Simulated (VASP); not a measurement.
# C (P-1) in VASP: further runs

The runs below take C through single point, with PBEsol.

All numbers are computed with VASP 6.6.1; they aren't measurements. Logs are shortened: lines on timing, memory, paths and dates and some standing lists are left out, and cuts for length are marked.

## (1) The cell of the first run

The typed cell holds 2 atoms: a = 2.488 Å, b = 2.425 Å, c = 3.765 Å, α = 108.42°, β = 108.58°, γ = 59.99°.

## (2) Single point, PBEsol

INCAR reads:

```
SYSTEM = C
PREC     = Accurate       ! precision mode
ENCUT    = 520            ! plane-wave cutoff, eV
EDIFF    = 1E-6           ! SCF threshold, eV
ISMEAR   = -1             ! smearing method
SIGMA    = 0.1            ! smearing width, eV
LREAL    = .False.        ! projectors in reciprocal space
LASPH    = .True.         ! aspherical terms in the spheres
NELM     = 60             ! most SCF steps
ALGO     = Normal         ! electronic algorithm
ISIF     = 2              ! what is computed and relaxed
LWAVE    = .False.        ! write WAVECAR
LCHARG   = .True.         ! write CHGCAR
GGA      = PS             ! functional
LELF     = .True.         ! ELF
LVHAR    = .True.       
NBANDS   = 11             ! bands
```

KPOINTS reads:

```
regular mesh
0
Gamma
  16 16 10
  0 0 0
```

POSCAR reads:

```
C
1.0
    2.1457442300     -1.2601918000      0.0000000000
    2.1088957700      1.1963722000      0.0000000000
   -1.3790700000      0.0206860500      3.5028300000
C
2
Direct
    0.8333560000      0.8333560000      0.0000930000
    0.1666440000      0.1666440000      0.9999070000
```

Potentials or basis: VASP PAW PBE potentials, release 64 (C).

Run with:

```bash
$ cat potpaw_PBE.64/C/POTCAR > POTCAR
$ mpirun -np 1 vasp_std > vasp.out
```

OUTCAR:

```text
SYSTEM = C
   PREC = Accurate
   ENCUT = 520
   EDIFF = 1E-6
   ISMEAR = -1
   LREAL = .False.
   LASPH = .True.
   NELM = 60
   ISIF = 2
   GGA = PS

 ion  position               nearest neighbor table
   1  0.833  0.833  0.000-   2 1.40   2 1.42   2 1.44
   2  0.167  0.167  1.000-   1 1.40   1 1.42   1 1.44

  LATTYP: Found a triclinic cell.
 ALAT       =     2.4246129196
 B/A-ratio  =     1.0263219989
 C/A-ratio  =     1.5587550040
 COS(alpha) =     0.0034336561
 COS(beta)  =     0.3268589649
 COS(gamma) =     0.5001240397

  Lattice vectors:

 A1 = (  -2.1088957700,  -1.1963722000,   0.0000000000)
 A2 = (  -2.1457442300,   1.2601918000,   0.0000000000)
 A3 = (  -0.7298257700,  -1.2170582500,  -3.5028300000)

Analysis of symmetry for initial positions (statically):
=====================================================================
 Subroutine PRICEL returns:
 Original cell was already a primitive cell.

 Routine SETGRP: Setting up the symmetry group for a
 triclinic supercell.

 Subroutine GETGRP returns: Found  2 space group operations
 (whereof  2 operations were pure point group operations)
 out of a pool of  2 trial point group operations.

The static configuration has the point symmetry S_2 .

Analysis of symmetry for dynamics (positions and initial velocities):
=====================================================================
 Subroutine PRICEL returns:
 Original cell was already a primitive cell.

 Routine SETGRP: Setting up the symmetry group for a
 triclinic supercell.

 Subroutine GETGRP returns: Found  2 space group operations
 (whereof  2 operations were pure point group operations)
 out of a pool of  2 trial point group operations.

The dynamic configuration has the point symmetry S_2 .

 Subroutine INISYM returns: Found  2 space group operations
 (whereof  2 operations are pure point group operations),
 and found     1 'primitive' translations

----------------------------------------------------------------------------------------

                                     Primitive cell

  volume of cell :      18.3013

  direct lattice vectors                    reciprocal lattice vectors
     2.145744230 -1.260191800  0.000000000     0.228982944 -0.403637899  0.092534660
     2.108895770  1.196372200  0.000000000     0.241197871  0.410690611  0.092534660
[... 90 lines left out ...]
   NFREE  =      0    steps in history (QN), initial steepest desc. (CG)
   ISIF   =      2    stress and relaxation
   ISYM   =      2    0-nonsym 1-usesym 2-fastsym
   POTIM  = 0.5000    time-step for ionic-motion
   TEBEG  =    0.0;   TEEND  =   0.0 temperature during run
   PSTRESS=    0.0 pullay stress
   NELECT =       8.0000    total number of electrons
   NUPDOWN=      -1.0000    fix difference up-down
   EMIN   =  10.00;   EMAX   =-10.00  energy-range for DOS
   EFERMI =   0.00;   METHOD = LEGACY
   ISMEAR =    -1;   SIGMA  =   0.10  broadening in eV -4-tet -1-fermi 0-gaus
   EFERMI_NEDOS =   21; number of points for ismear=-14 and -15
   IALGO  =     38    algorithm
   IMIX   =      4    mixing-type and parameters
     AMIX     =   0.40;   BMIX     =  1.00
     AMIX_MAG =   1.60;   BMIX_MAG =  1.00
  volume/ion in A,a.u.               =       9.15        61.75
  Fermi-wavevector in a.u.,A,eV,Ry     =   1.242446  2.347882 21.002923  1.543671
  Thomas-Fermi vector in A             =   2.376800
   LORBIT       =      0    0 simple, 1 ext, 2 COOP (PROOUT), +10 PAW based schemes
   GGA     = PS    functional components
   LHFCALC =     F    Hartree Fock is set to
   AEXX    =    0.0000 exact exchange contribution
   IVDW    =     0    specifies the selected vdW correction
   LEPSILON=     F    determine dielectric tensor
   LRPA    =     F    only Hartree local field effects (RPA)
 non-spin polarized calculation
  energy-cutoff  :      520.00
  volume of cell :       18.30
 maximum number of plane-waves:       507
   NGX =  9   NGY =  9   NGZ = 13

 number of electron       8.0000001 magnetization

 Free energy of the ion-electron system (eV)
  ---------------------------------------------------
  ext. energy  EPLUGINS =         0.00000000
  ---------------------------------------------------
  free energy    TOTEN  =       -19.26681001 eV

  energy without entropy =      -19.26632621  energy(sigma->0) =      -19.26656811

 E-fermi :   4.3395     XC(G=0): -10.2643

 val. band max:        4.1443189918   @ k =  -0.3125   0.3750   0.3000
 cond. band min:       4.5399299241   @ k =  -0.3125   0.3750   0.4000
 fundamental gap:      0.3956109323
 Fermi energy:         4.3394744847

 k-point     1 :       0.0000    0.0000    0.0000
  band No.  band energies     occupation
      1     -15.3729      2.00000
      2      -2.5744      2.00000
      3       1.2575      2.00000
      4       1.3924      2.00000
      5       7.9931      0.00000
      6      12.3110      0.00000
      7      13.0058      0.00000
      8      15.8259      0.00000
      9      17.3735      0.00000
     10      26.8397      0.00000
     11      28.2674      0.00000
[... 309 lines left out ...]
 k-point    24 :      -0.1250    0.0625    0.0000
  band No.  band energies     occupation
      1     -14.7258      2.00000
      2      -1.8418      2.00000
      3      -0.9677      2.00000
      4       0.1986      2.00000
      5       8.8089      0.00000
      6      13.1433      0.00000
      7      13.7112      0.00000
      8      14.8106      0.00000
      9      18.5985      0.00000
     10      25.1617      0.00000
     11      28.4131      0.00000

 [... further k-points ...]

------------------------ aborting loop because EDIFF is reached ----------------------------------------

  FORCE on cell =-STRESS in cart. coord.  units (eV):
  Direction    XX          YY          ZZ          XY          YZ          ZX
  --------------------------------------------------------------------------------------
  -------------------------------------------------------------------------------------
  Total        0.2997744      0.2905473      0.0444685      1.5185000      0.0047485     -0.0029083
  in kB       26.2435647     25.4357914      3.8929657    132.9361607      0.4157046     -0.2546029
  external PRESSURE =      18.5241073 kB  Pullay stress =       0.0000000 kB

 VOLUME and BASIS-vectors are now :
 -----------------------------------------------------------------------------
  energy-cutoff  :      520.00
  volume of cell :       18.30
      direct lattice vectors                 reciprocal lattice vectors
     2.145744230 -1.260191800  0.000000000     0.228982944 -0.403637899  0.092534660
     2.108895770  1.196372200  0.000000000     0.241197871  0.410690611  0.092534660
    -1.379070000  0.020686050  3.502830000     0.000000000  0.000000000  0.285483452

 POSITION                                       TOTAL-FORCE (eV/Angst)
 -----------------------------------------------------------------------------------
      3.54550     -0.05318      0.00033         0.026536      0.394682     -0.002770
     -0.66993      0.01005      3.50250        -0.026536     -0.394682      0.002770
 -----------------------------------------------------------------------------------
    total drift:                                0.000000      0.000000     -0.000000

  FREE ENERGIE OF THE ION-ELECTRON SYSTEM (eV)
  ---------------------------------------------------
  free  energy   TOTEN  =       -19.2668100067 eV

  energy  without entropy=      -19.2663262138  energy(sigma->0) =      -19.26656811
```

OSZICAR:

```text
N       E                     dE             d eps       ncg     rms          rms(c)
DAV:   1    -0.125360426448E+00   -0.12536E+00   -0.40745E+03 28827   0.646E+02
DAV:   2    -0.200330001103E+02   -0.19908E+02   -0.19093E+02 37389   0.119E+02
DAV:   3    -0.204901129306E+02   -0.45711E+00   -0.45585E+00 35765   0.146E+01
DAV:   4    -0.204918715084E+02   -0.17586E-02   -0.17584E-02 33292   0.110E+00
DAV:   5    -0.204918786063E+02   -0.70979E-05   -0.70975E-05 36013   0.633E-02    0.646E+00
DAV:   6    -0.195612745362E+02    0.93060E+00   -0.78551E-01 33222   0.512E+00    0.372E+00
DAV:   7    -0.192643514658E+02    0.29692E+00   -0.87962E-01 34361   0.548E+00    0.985E-01
DAV:   8    -0.192670963897E+02   -0.27449E-02   -0.23017E-02 31622   0.964E-01    0.141E-01
DAV:   9    -0.192667486804E+02    0.34771E-03   -0.72685E-04 34672   0.167E-01    0.649E-02
DAV:  10    -0.192668076307E+02   -0.58950E-04   -0.15587E-04 32621   0.832E-02    0.281E-02
DAV:  11    -0.192668095514E+02   -0.19207E-05   -0.69033E-06 34403   0.156E-02    0.626E-03
DAV:  12    -0.192668100067E+02   -0.45530E-06   -0.54113E-07 32025   0.501E-03
   1 F= -.19266810E+02 E0= -.19266568E+02  d E =-.483793E-03
```

stdout:

```text
POSCAR found type information on POSCAR C
 POSCAR found :  1 types and       2 ions
 scaLAPACK will be used
 -----------------------------------------------------------------------------
|                                                                             |
|                                                                             |
|     You enforced a specific xc type in the INCAR file but a different       |
|     I HOPE YOU KNOW WHAT YOU ARE DOING!                                     |
|                                                                             |
 -----------------------------------------------------------------------------

 LDA part: xc-table for (Slater+PW92), standard interpolation
 POSCAR, INCAR and KPOINTS ok, starting setup
 FFT: planning ... GRIDC
 FFT: planning ... GRID_SOFT
 FFT: planning ... GRID
 WAVECAR not read
 entering main loop
```

It took 2.1 min on 1 thread of Oxide Virtual Turin-like, shared host; peak memory 0.26 GiB.

What came out:

```
Free energy   : -19.2668 eV
Pressure      : 1.9 GPa
Largest force : 0.396 eV/Å
```

Forces on the atoms (eV/Å):
```
C    0.027  0.395 -0.003
C   -0.027 -0.395  0.003
```

Caveat: this functional lacks dispersion, which binds layers or chains, so the pressure and a relaxed spacing across them are unreliable; the PAW data sets were made with another functional, which shifts forces and pressure a little.

## (3) Single point, PBEsol

INCAR reads:

```
PREC = Accurate
ENCUT = 520
EDIFF = 1E-7
ISMEAR = -1
SIGMA = 0.1
LREAL = F
LASPH = T
NELM = 80
ALGO = Normal
ISIF = 2
LWAVE = F
LCHARG = F
GGA = PS
NBANDS = 11
```

KPOINTS reads:

```
Automatic mesh
0
Gamma
  16 16 10
```

POSCAR reads:

```
C
1.0
    2.1396028200     -1.2495552000      0.0000000000
    2.1150371800      1.2070088000      0.0000000000
   -1.3790700000      0.0137907000      3.5028300000
C
2
Direct
    0.8333560000      0.8333560000      0.0000930000
    0.1666440000      0.1666440000      0.9999070000
```

Potentials or basis: VASP PAW PBE potentials, release 64 (C).

Run with:

```bash
$ cat potpaw_PBE.64/C/POTCAR > POTCAR
$ mpirun -np 1 vasp_std > vasp.out
```

Run time: 2.4 min. Hardware: 1 thread of Oxide Virtual Turin-like, shared host; peak memory 0.26 GiB.

The run converged. Its results:

* Free energy: -19.2795 eV
* Pressure: 1.7 GPa
* Largest force: 0.263 eV/Å

Forces in eV/Å, atoms in the order of the input:
```
C    0.013  0.263 -0.003
C   -0.013 -0.263  0.003
```

Stress tensor (GPa, compression positive):
```
 2.37  8.86 -0.03
 8.86  2.29  0.03
-0.03  0.03  0.42
```

Caveat: this functional lacks dispersion, which binds layers or chains, so the pressure and a relaxed spacing across them are unreliable; the PAW data sets were made with another functional, which shifts forces and pressure a little.

## (4) Single point, PBEsol

INCAR reads:

```
SYSTEM = C
PREC = Accurate
ENCUT = 520
EDIFF = 1E-6
ISMEAR = -1
SIGMA = 0.1
LREAL = .FALSE.
LASPH = .TRUE.
NELM = 80
ALGO = Normal
ISIF = 2
LWAVE = .FALSE.
LCHARG = .FALSE.
GGA = PS
NBANDS = 11
```

KPOINTS reads:

```
Automatic mesh
0
G
  16 16 10
  0 0 0
```

POSCAR reads:

```
C
1.0
    2.1334614100     -1.2389186000      0.0000000000
    2.1211785900      1.2176454000      0.0000000000
   -1.3790700000      0.0068953500      3.5028300000
C
2
Direct
    0.8333560000      0.8333560000      0.0000930000
    0.1666440000      0.1666440000      0.9999070000
```

Potentials or basis: VASP PAW PBE potentials, release 64 (C).

Run with:

```bash
$ cat potpaw_PBE.64/C/POTCAR > POTCAR
$ mpirun -np 1 vasp_std > vasp.out
```

OUTCAR:

```text
SYSTEM = C
   PREC = Accurate
   ENCUT = 520
   EDIFF = 1E-6
   ISMEAR = -1
   LREAL = .FALSE.
   LASPH = .TRUE.
   NELM = 80
   ISIF = 2
   GGA = PS

 ion  position               nearest neighbor table
   1  0.833  0.833  0.000-   2 1.41   2 1.42   2 1.42
   2  0.167  0.167  1.000-   1 1.41   1 1.42   1 1.42

  LATTYP: Found a triclinic cell.
 ALAT       =     2.4458247956
 B/A-ratio  =     1.0086981229
 C/A-ratio  =     1.5472012969
 COS(alpha) =     0.0070859094
 COS(beta)  =     0.3311780069
 COS(gamma) =     0.4999740348

  Lattice vectors:

 A1 = (  -2.1211785900,  -1.2176454000,   0.0000000000)
 A2 = (  -2.1334614100,   1.2389186000,   0.0000000000)
 A3 = (  -0.7421085900,  -1.2245407500,  -3.5028300000)

Analysis of symmetry for initial positions (statically):
=====================================================================
 Subroutine PRICEL returns:
 Original cell was already a primitive cell.

 Routine SETGRP: Setting up the symmetry group for a
 triclinic supercell.

 Subroutine GETGRP returns: Found  2 space group operations
 (whereof  2 operations were pure point group operations)
 out of a pool of  2 trial point group operations.

The static configuration has the point symmetry S_2 .

Analysis of symmetry for dynamics (positions and initial velocities):
=====================================================================
 Subroutine PRICEL returns:
 Original cell was already a primitive cell.

 Routine SETGRP: Setting up the symmetry group for a
 triclinic supercell.

 Subroutine GETGRP returns: Found  2 space group operations
 (whereof  2 operations were pure point group operations)
 out of a pool of  2 trial point group operations.

The dynamic configuration has the point symmetry S_2 .

 Subroutine INISYM returns: Found  2 space group operations
 (whereof  2 operations are pure point group operations),
 and found     1 'primitive' translations
[... 118 lines left out ...]
  Thomas-Fermi vector in A             =   2.376721
   LORBIT       =      0    0 simple, 1 ext, 2 COOP (PROOUT), +10 PAW based schemes
   GGA     = PS    functional components
   LHFCALC =     F    Hartree Fock is set to
   AEXX    =    0.0000 exact exchange contribution
   IVDW    =     0    specifies the selected vdW correction
   LEPSILON=     F    determine dielectric tensor
   LRPA    =     F    only Hartree local field effects (RPA)
 non-spin polarized calculation
  energy-cutoff  :      520.00
  volume of cell :       18.30
 maximum number of plane-waves:       507
   NGX =  9   NGY =  9   NGZ = 13

 number of electron       8.0000000 magnetization

 Free energy of the ion-electron system (eV)
  ---------------------------------------------------
  ext. energy  EPLUGINS =         0.00000000
  ---------------------------------------------------
  free energy    TOTEN  =       -19.28711103 eV

  energy without entropy =      -19.28668869  energy(sigma->0) =      -19.28689986

 E-fermi :   4.3375     XC(G=0): -10.2646

 val. band max:        4.0792016910   @ k =  -0.3125   0.3750   0.3000
 cond. band min:       4.6066255052   @ k =  -0.3125   0.3750   0.3000
 fundamental gap:      0.5274238142
 Fermi energy:         4.3375457240

 k-point     1 :       0.0000    0.0000    0.0000
  band No.  band energies     occupation
      1     -15.3711      2.00000
      2      -2.5734      2.00000
      3       1.2993      2.00000
      4       1.3435      2.00000
      5       7.9894      0.00000
      6      12.5731      0.00000
      7      12.8050      0.00000
      8      15.8280      0.00000
      9      17.2680      0.00000
     10      26.8089      0.00000
     11      28.3072      0.00000
[... 309 lines left out ...]
 k-point    24 :      -0.1250    0.0625   -0.0000
  band No.  band energies     occupation
      1     -14.7191      2.00000
      2      -1.8344      2.00000
      3      -0.8805      2.00000
      4       0.0985      2.00000
      5       8.8133      0.00000
      6      13.0806      0.00000
      7      13.7290      0.00000
      8      14.8358      0.00000
      9      18.5729      0.00000
     10      25.1730      0.00000
     11      28.4183      0.00000

 [... further k-points ...]

------------------------ aborting loop because EDIFF is reached ----------------------------------------

  FORCE on cell =-STRESS in cart. coord.  units (eV):
  Direction    XX          YY          ZZ          XY          YZ          ZX
  --------------------------------------------------------------------------------------
  -------------------------------------------------------------------------------------
  Total        0.2511038      0.2426440      0.0469079      0.5067736      0.0017248     -0.0034507
  in kB       21.9783368     21.2378736      4.1057040     44.3563138      0.1509626     -0.3020316
  external PRESSURE =      15.7739715 kB  Pullay stress =       0.0000000 kB

 VOLUME and BASIS-vectors are now :
 -----------------------------------------------------------------------------
  energy-cutoff  :      520.00
  volume of cell :       18.30
      direct lattice vectors                 reciprocal lattice vectors
     2.133461410 -1.238918600  0.000000000     0.233007974 -0.405907603  0.092534660
     2.121178590  1.217645400  0.000000000     0.237078802  0.408258037  0.092534660
    -1.379070000  0.006895350  3.502830000     0.000000000  0.000000000  0.285483452

 POSITION                                       TOTAL-FORCE (eV/Angst)
 -----------------------------------------------------------------------------------
      3.54550     -0.01773      0.00033         0.004862      0.131631     -0.003050
     -0.66993      0.00335      3.50250        -0.004862     -0.131631      0.003050
 -----------------------------------------------------------------------------------
    total drift:                                0.000000      0.000000     -0.000000

  FREE ENERGIE OF THE ION-ELECTRON SYSTEM (eV)
  ---------------------------------------------------
  free  energy   TOTEN  =       -19.2871110255 eV

  energy  without entropy=      -19.2866886870  energy(sigma->0) =      -19.28689986
```

stdout:

```text
POSCAR found type information on POSCAR C
 POSCAR found :  1 types and       2 ions
 scaLAPACK will be used
 -----------------------------------------------------------------------------
|                                                                             |
|                                                                             |
|     You enforced a specific xc type in the INCAR file but a different       |
|     I HOPE YOU KNOW WHAT YOU ARE DOING!                                     |
|                                                                             |
 -----------------------------------------------------------------------------

 LDA part: xc-table for (Slater+PW92), standard interpolation
 POSCAR, INCAR and KPOINTS ok, starting setup
 FFT: planning ... GRIDC
 FFT: planning ... GRID_SOFT
 FFT: planning ... GRID
 WAVECAR not read
 entering main loop
```

It took 95 s on 1 thread of Oxide Virtual Turin-like, shared host; peak memory 0.26 GiB.

Results:

```yaml
Free_energy: -19.2871 eV
Pressure: 1.6 GPa
Largest_force: 0.132 eV/Å
```

Forces on the atoms (eV/Å):
```
C    0.005  0.132 -0.003
C   -0.005 -0.132  0.003
```

Caveat: this functional lacks dispersion, which binds layers or chains, so the pressure and a relaxed spacing across them are unreliable; the PAW data sets were made with another functional, which shifts forces and pressure a little.

[end of part 1 of 2]
